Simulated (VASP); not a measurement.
A run of VASP 6.6.1 is set up as follows.

Contents of INCAR:

```
SYSTEM = Al2Cu
PREC = Accurate ; ENCUT = 600
EDIFF = 1E-6 ; ISMEAR = 0
SIGMA = 0.15 ; LREAL = .False.
LASPH = .True. ; NELM = 120
ALGO = Normal ; ISIF = 2
LWAVE = .False. ; LCHARG = .True.
GGA = RP ; LELF = .True.
LVHAR = .True. ; NBANDS = 16
GGA_COMPAT = .False.
```

KPOINTS

```
Automatic mesh
0
Gamma
  10 10 14
  0 0 0
```

POSCAR

```
Al2Cu
1.0
    3.7593000000      0.0000000000      0.0000000000
    0.0000000000      3.7593000000      0.0000000000
    0.0000000000      0.0000000000      2.9719000000
Al Cu
2 1
Direct
    0.5000000000      0.0000000000      0.5000000000
    0.0000000000      0.5000000000      0.5000000000
    0.0000000000      0.0000000000      0.0000000000
```

Potentials or basis: VASP PAW PBE potentials, release 64 (Al, Cu).

The run is started by

```bash
$ cat potpaw_PBE.64/Al/POTCAR potpaw_PBE.64/Cu/POTCAR > POTCAR
$ mpirun -np 1 vasp_std > vasp.out
```

What does it give for the band gap on the k mesh?

Zero (an odd number of electrons rules out a gap without spin polarisation).

Predict the pressure.

23.6 GPa.

Stress tensor (GPa, compression positive):
```
27.86  0.00  0.00
 0.00 27.86  0.00
 0.00  0.00 15.15
```

Caveat: the stress differs along the axes, from 15 to 28 GPa; the PAW data sets were made with another functional, which shifts forces and pressure a little.

Run time: the RPBE single point behind this (3 atoms in its input) took 2.2 min of wall time on one MPI rank of Intel Xeon 8481C. The host was shared with other jobs, which can slow a run.
